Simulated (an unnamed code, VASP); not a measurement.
**ZnS: VASP beside the unnamed code**

```
CELL_PARAMETERS angstrom
3.81100 0.00000 0.00000
-1.90550 3.30042 0.00000
0.00000 0.00000 6.23400
ATOMIC_POSITIONS crystal
Zn 0.41533 0.66667 0.00000
Zn 0.74867 0.33333 0.50000
S 0.33333 0.66667 0.38500
S 0.66667 0.33333 0.88500
```

Change from the starting cell: all Zn atoms moved +0.312 Å, as atom 1 along Cartesian [1 0 0].

Alike in both runs: task single point; functional r2SCAN; k mesh 6 × 6 × 4; occupations gaussian, width 0.05 eV; no spin polarisation.

|  | VASP | unnamed code |
| --- | --- | --- |
| version | VASP 6.6.1 | unnamed code |
| potentials or method | VASP PAW PBE potentials, release 64 (Zn, S) | scalar-relativistic, plane waves, PAW |
| plane-wave cutoff (eV) | 520 | 500 |
| valence electrons in the cell | 36 | 36 |

```tsv
	VASP	unnamed code	unnamed code less VASP
gap on the k mesh at the Fermi level (eV)	2.76	2.75	-0.009
least direct gap on the mesh (eV)	2.76	2.75	-0.009
pressure (GPa)	4.3	4.2	-0.17
traceless stress, the component that is largest in VASP (GPa)	-5.72	-5.63	+0.087
rms of the force components (eV/Å)	1.688	1.669	-0.0188
```

VASP's potentials were made for PBE, not for r2SCAN. Atom by atom the forces differ by 0.019 eV/Å (rms over components).

Run times:

- unnamed code: 16 s of wall time on 1 thread of an Arm Neoverse V2, started by `dft run input.yaml --threads 1 --pin off --max-ram 2560MiB --backend cpu --events-out ev --progress --plain --runs-dir out`.

Each time is that of a single run on a host shared with other jobs, which can slow it. A time includes anything else that the run computed. The unnamed code was a development build. These times show the scale of the cost.
